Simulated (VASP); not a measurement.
GaAs (gw), 2 atoms in the cell. It takes space group Imm2 (No. 44, orthorhombic). Conventional cell: a = 3.962 Å, b = 4.003 Å, c = 5.684 Å, α = 90.00°, β = 90.00°, γ = 90.00°. Ga (site symmetry mm2) has 4 As at 2.44 to 2.45 Å within 3.2 Å. As (site symmetry mm2) has 4 Ga at 2.44 to 2.45 Å within 3.2 Å. 

| Item | Value |
| --- | --- |
| Program | VASP 6.6.1 |
| Task | single point |
| Functional | PBEsol |
| Potentials or basis | VASP PAW PBE potentials, release 64 (Ga_d, As) |
| Cutoff | 500 eV |
| k mesh | 4 × 4 × 4 |
| Occupations | gaussian, width 0.01 eV |
| Spin | no spin polarisation |
| Dipole correction | no |
| Further INCAR settings | ALGO = Normal; EDIFF = 1e-06; NBANDS = 16 |

Potentials or basis: VASP PAW PBE potentials, release 64 (Ga_d, As).

Launch:

```console
$ cat potpaw_PBE.64/Ga_d/POTCAR potpaw_PBE.64/As/POTCAR > POTCAR
$ mpirun -np 1 vasp_std > vasp.out
```

Hardware: 1 thread of AMD EPYC 9R14 (Zen 4) (shared host).

Problem. How long does it take, and how much memory?

Solution. Wall time 9.7 s on 1 thread of AMD EPYC 9R14 (Zen 4), with other jobs on the host, peak memory 0.13 GiB. Counts: scf iterations 12, k points 18.
